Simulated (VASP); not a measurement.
# PaH2 (I4/mmm) in VASP: further runs, part 2 of 3

VASP 6.6.1. Earlier steps stand in the parts before.

## Step 3: Single point, PBE, collinear spin

This run uses another cell than the first one, of 11.18 Å³/atom.

The input, INCAR:

```
PREC = Accurate
ENCUT = 520
EDIFF = 1E-6
ISMEAR = 0
SIGMA = 0.05
LREAL = F
LASPH = T
NELM = 150
ALGO = Normal
ISIF = 2
LWAVE = F
LCHARG = F
ISPIN = 2
MAGMOM = 0.05 0 0
LORBIT = 11
LMAXMIX = 6
GGA = PE
NBANDS = 18
```

The input, KPOINTS:

```
Automatic mesh
0
Gamma
  12 12 12
```

The input, POSCAR:

```
PaH2
1.0
   -2.0143437112      2.0143437112      2.0663275914
    2.0143437112     -2.0143437112      2.0663275914
    2.0143437112      2.0143437112     -2.0663275914
Pa H
1 2
Direct
    0.0000000000      0.0000000000      0.0000000000
    0.7500000000      0.2500000000      0.5000000000
    0.2500000000      0.7500000000      0.5000000000
```

Potentials or basis: VASP PAW PBE potentials, release 64 (Pa, H).

Run with:

```
$ cat potpaw_PBE.64/Pa/POTCAR potpaw_PBE.64/H/POTCAR > POTCAR
$ mpirun -np 1 vasp_std > vasp.out
```

OUTCAR:

```text
PREC = Accurate
   ENCUT = 520
   EDIFF = 1E-6
   ISMEAR = 0
   LREAL = F
   LASPH = T
   NELM = 150
   ISIF = 2
   ISPIN = 2
   LORBIT = 11
   GGA = PE

 ion  position               nearest neighbor table
   1  0.000  0.000  0.000-   2 2.26   3 2.26   2 2.26   3 2.26   2 2.26   3 2.26   2 2.26   3 2.26

   2  0.750  0.250  0.500-   1 2.26   1 2.26   1 2.26   1 2.26
   3  0.250  0.750  0.500-   1 2.26   1 2.26   1 2.26   1 2.26

  LATTYP: Found a body centered tetragonal cell.
 ALAT       =     4.0286874224
 C/A-ratio  =     1.0258068570

  Lattice vectors:

 A1 = (  -2.0143437112,   2.0143437112,   2.0663275914)
 A2 = (   2.0143437112,  -2.0143437112,   2.0663275914)
 A3 = (   2.0143437112,   2.0143437112,  -2.0663275914)

Analysis of symmetry for initial positions (statically):
=====================================================================
 Subroutine PRICEL returns:
 Original cell was already a primitive cell.

 Routine SETGRP: Setting up the symmetry group for a
 body centered tetragonal supercell.

 Subroutine GETGRP returns: Found 16 space group operations
 (whereof 16 operations were pure point group operations)
 out of a pool of 16 trial point group operations.

The static configuration has the point symmetry D_4h.

Analysis of symmetry for dynamics (positions and initial velocities):
=====================================================================
 Subroutine PRICEL returns:
 Original cell was already a primitive cell.

 Routine SETGRP: Setting up the symmetry group for a
 body centered tetragonal supercell.

 Subroutine GETGRP returns: Found 16 space group operations
 (whereof 16 operations were pure point group operations)
 out of a pool of 16 trial point group operations.

The dynamic configuration has the point symmetry D_4h.

Analysis of structural, dynamic, and magnetic symmetry:
=====================================================================
 Subroutine PRICEL returns:
 Original cell was already a primitive cell.

 Routine SETGRP: Setting up the symmetry group for a
 body centered tetragonal supercell.

 Subroutine GETGRP returns: Found 16 space group operations
 (whereof 16 operations were pure point group operations)
 out of a pool of 16 trial point group operations.

The overall configuration has the point symmetry D_4h.

 Subroutine INISYM returns: Found 16 space group operations
 (whereof 16 operations are pure point group operations),
 and found     1 'primitive' translations

----------------------------------------------------------------------------------------

                                     Primitive cell

  volume of cell :      33.5372

  direct lattice vectors                    reciprocal lattice vectors
    -2.014343711  2.014343711  2.066327591     0.000000000  0.248219803  0.241975184
     2.014343711 -2.014343711  2.066327591     0.248219803  0.000000000  0.241975184
     2.014343711  2.014343711 -2.066327591     0.248219803  0.248219803  0.000000000

  length of vectors
[... 74 lines left out ...]
 SYSTEM =  unknown system
   PREC   = accura    normal or accurate (medium, high low for compatibility)
   ISTART =      0    job   : 0-new  1-cont  2-samecut
   ICHARG =      2    charge: 1-file 2-atom 10-const
   ISPIN  =      2    spin polarized calculation?
   LNONCOLLINEAR =      F non collinear calculations
   LSORBIT =      F    spin-orbit coupling
   LASPH  =      T    aspherical Exc in radial PAW
   ENCUT  =  520.0 eV  38.22 Ry    6.18 a.u.   6.54  6.54  6.54*2*pi/ulx,y,z
   NELM   =    150;   NELMIN=  2; NELMDL= -5     # of ELM steps
   EDIFF  = 0.1E-05   stopping-criterion for ELM
   LREAL  =      F    real-space projection
   EDIFFG = 0.1E-04   stopping-criterion for IOM
   NSW    =      0    number of steps for IOM
   IBRION =     -1    ionic relax: 0-MD 1-quasi-New 2-CG
   NFREE  =      0    steps in history (QN), initial steepest desc. (CG)
   ISIF   =      2    stress and relaxation
   ISYM   =      2    0-nonsym 1-usesym 2-fastsym
   POTIM  = 0.5000    time-step for ionic-motion
   TEBEG  =    0.0;   TEEND  =   0.0 temperature during run
   PSTRESS=    0.0 pullay stress
   NELECT =      15.0000    total number of electrons
   NUPDOWN=      -1.0000    fix difference up-down
   EMIN   =  10.00;   EMAX   =-10.00  energy-range for DOS
   EFERMI =   0.00;   METHOD = LEGACY
   ISMEAR =     0;   SIGMA  =   0.05  broadening in eV -4-tet -1-fermi 0-gaus
   EFERMI_NEDOS =   21; number of points for ismear=-14 and -15
   IALGO  =     38    algorithm
   IMIX   =      4    mixing-type and parameters
     AMIX     =   0.40;   BMIX     =  1.00
     AMIX_MAG =   1.60;   BMIX_MAG =  1.00
  volume/ion in A,a.u.               =      11.18        75.44
  Fermi-wavevector in a.u.,A,eV,Ry     =   1.251977  2.365894 21.326416  1.567447
  Thomas-Fermi vector in A             =   2.385899
   LORBIT       =     11    0 simple, 1 ext, 2 COOP (PROOUT), +10 PAW based schemes
   GGA     = PE    functional components
   LHFCALC =     F    Hartree Fock is set to
   AEXX    =    0.0000 exact exchange contribution
   IVDW    =     0    specifies the selected vdW correction
   LEPSILON=     F    determine dielectric tensor
   LRPA    =     F    only Hartree local field effects (RPA)
 spin polarized calculation
 Gauss-broadening in eV      SIGMA  =   0.05
  energy-cutoff  :      520.00
  volume of cell :       33.54
 maximum number of plane-waves:       943
 NGX is ok and might be reduce to    28
   NGX = 13   NGY = 13   NGZ = 13

 number of electron      15.0000000 magnetization      -0.0015262

 number of electron      15.0000000 magnetization       0.0003729

 Free energy of the ion-electron system (eV)
  ---------------------------------------------------
  ext. energy  EPLUGINS =         0.00000000
  ---------------------------------------------------
  free energy    TOTEN  =       -17.00112018 eV

  energy without entropy =      -16.99767883  energy(sigma->0) =      -16.99939950

 E-fermi :   9.9749     XC(G=0): -11.4471

 val. band max:        9.9717468322   @ k =  -0.3333   0.2500   0.0000
 cond. band min:       9.9776546809   @ k =   0.5000   0.5000   0.0000
 fundamental gap:      0.0059078488
 Fermi energy:         9.9749147978

 spin component 1

 k-point     1 :       0.0000    0.0000    0.0000
  band No.  band energies     occupation
      1     -32.2811      1.00000
      2      -7.8707      1.00000
      3      -7.8707      1.00000
      4      -7.7216      1.00000
      5       1.3277      1.00000
      6       6.5501      1.00000
[... 493 lines left out ...]
     17      15.9644      0.00000
     18      18.2701      0.00000

 [... further k-points ...]

 spin component 2

 k-point     1 :       0.0000    0.0000    0.0000
  band No.  band energies     occupation
      1     -32.2810      1.00000
      2      -7.8705      1.00000
      3      -7.8705      1.00000
      4      -7.7213      1.00000
      5       1.3277      1.00000
      6       6.5502      1.00000
[... 493 lines left out ...]
     17      15.9645      0.00000
     18      18.2702      0.00000

 [... further k-points ...]
[... 5 lines left out ...]
  --------------------------------------------------------------------------------------
  -------------------------------------------------------------------------------------
  Total        0.0141411      0.0141411      0.0040172      0.0000000      0.0000000      0.0000000
  in kB        0.6755679      0.6755679      0.1919139      0.0000000      0.0000000      0.0000000
  external PRESSURE =       0.5143499 kB  Pullay stress =       0.0000000 kB

 VOLUME and BASIS-vectors are now :
 -----------------------------------------------------------------------------
  energy-cutoff  :      520.00
  volume of cell :       33.54
      direct lattice vectors                 reciprocal lattice vectors
    -2.014343711  2.014343711  2.066327591     0.000000000  0.248219803  0.241975184
     2.014343711 -2.014343711  2.066327591     0.248219803  0.000000000  0.241975184
     2.014343711  2.014343711 -2.066327591     0.248219803  0.248219803  0.000000000

 POSITION                                       TOTAL-FORCE (eV/Angst)
 -----------------------------------------------------------------------------------
      0.00000      0.00000      0.00000         0.000000      0.000000     -0.000000
      0.00000      2.01434      1.03316         0.000000     -0.000000      0.000000
      2.01434      0.00000      1.03316        -0.000000      0.000000     -0.000000
 -----------------------------------------------------------------------------------
    total drift:                               -0.000000     -0.000000      0.000000

  FREE ENERGIE OF THE ION-ELECTRON SYSTEM (eV)
  ---------------------------------------------------
  free  energy   TOTEN  =       -17.0011201791 eV

  energy  without entropy=      -16.9976788259  energy(sigma->0) =      -16.99939950

 total charge

# of ion       s       p       d       f       tot
--------------------------------------------------
    1        2.164   5.910   1.376   1.248  10.697
    2        0.560   0.016   0.000   0.000   0.576
    3        0.560   0.016   0.000   0.000   0.576
--------------------------------------------------
tot          3.283   5.942   1.376   1.248  11.849

 magnetization (x)

# of ion       s       p       d       f       tot
--------------------------------------------------
    1        0.000   0.000   0.000   0.000   0.000
    2        0.000   0.000   0.000   0.000   0.000
    3        0.000   0.000   0.000   0.000   0.000
--------------------------------------------------
tot          0.000   0.000   0.000   0.000   0.000
```

OSZICAR:

```text
N       E                     dE             d eps       ncg     rms          rms(c)
DAV:   1     0.108889652530E+03    0.10889E+03   -0.58562E+03 11768   0.840E+02
DAV:   2    -0.502925707982E+01   -0.11392E+03   -0.10079E+03 12138   0.197E+02
DAV:   3    -0.168330578107E+02   -0.11804E+02   -0.11289E+02 14202   0.722E+01
DAV:   4    -0.177095389296E+02   -0.87648E+00   -0.87037E+00 19502   0.175E+01
DAV:   5    -0.177157048023E+02   -0.61659E-02   -0.61632E-02 14752   0.130E+00    0.381E+01
DAV:   6    -0.170958027728E+02    0.61990E+00   -0.10480E+00 16552   0.795E+00    0.234E+01
DAV:   7    -0.170025515741E+02    0.93251E-01   -0.22206E-01 14450   0.319E+00    0.728E+00
DAV:   8    -0.170039770235E+02   -0.14254E-02   -0.34777E-02 18952   0.101E+00    0.383E-01
DAV:   9    -0.170011154960E+02    0.28615E-02   -0.65330E-03 14236   0.404E-01    0.330E-01
DAV:  10    -0.170011342774E+02   -0.18781E-04   -0.38969E-04 15684   0.134E-01    0.523E-02
DAV:  11    -0.170011269586E+02    0.73188E-05   -0.42156E-05 17258   0.451E-02    0.530E-02
DAV:  12    -0.170011207903E+02    0.61683E-05   -0.67037E-06 16464   0.181E-02    0.234E-02
DAV:  13    -0.170011201791E+02    0.61120E-06   -0.16603E-06 11150   0.107E-02
   1 F= -.17001120E+02 E0= -.16999400E+02  d E =-.344135E-02  mag=     0.0001
```

Run time: 2.2 min. Hardware: 1 thread of Intel Xeon Platinum 8559C (Emerald Rapids), shared host; peak memory 0.31 GiB.

Results:

| Quantity | Value |
| --- | --- |
| Free energy | -17.0011 eV |
| Pressure | 0.1 GPa |
| Net moment | 0.00 μB per cell |
| Valence electrons inside the program's atomic spheres | Pa 10.70; H 0.58 |

Caveat: spin-orbit coupling is left out, which moves the levels of the heavy elements.

[end of part 2 of 3]
